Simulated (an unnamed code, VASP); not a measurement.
# One calculation of LiW, two programs

```
CELL_PARAMETERS angstrom
2.70158 0.00000 0.00000
-1.35079 2.33964 0.00000
0.00000 0.00000 4.98639
ATOMIC_POSITIONS crystal
Li 0.33333 0.66667 0.00000
W 0.66667 0.33333 0.50000
```

Change from the starting cell: species swapped into the IrOs type (P-6m2, No. 187).

Alike in both runs: task relaxation of cell and atoms; functional PBE; k mesh 24 × 24 × 12; occupations gaussian, width 0.1 eV; no spin polarisation.

```csv
,VASP,unnamed code
version,VASP 6.6.1,unnamed code
potentials or method,"VASP PAW PBE potentials, release 64 (Li_sv, W_sv)","scalar-relativistic, plane waves, PAW"
plane-wave cutoff (eV),750,420
valence electrons in the cell,17,17
```

VASP gave:

| Property | Result |
| --- | --- |
| gap on the k mesh at the Fermi level, each at its own relaxed structure (eV) | none |
| relaxed volume (Å³/atom) | 15.76 |
| relaxed length of the cell vector where the two differ most in proportion (Å) | 4.986 |

Question: What did the unnamed code give for the same quantities?

Answer: gap on the k mesh at the Fermi level, each at its own relaxed structure (eV): none; relaxed volume (Å³/atom): 15.75; relaxed length of the cell vector where the two differ most in proportion (Å): 4.992.

A gap of «none» marks a metal or a gap that the smearing closes.

Spin-orbit coupling is off throughout. Noted on VASP's run: the relaxation stopped at its first step, so nothing moved.

Time and hardware:

- unnamed code: 61 s of wall time on 1 thread of an Arm Neoverse V2, started by `dft run input.yaml --threads 1 --pin off --max-ram 2048MiB --backend cpu --events-out ev --progress --plain --runs-dir out`.

Each time is that of a single run on a host shared with other jobs, which can slow it. The unnamed code's time covers its whole relaxation, of 4 steps. The unnamed code was a development build.
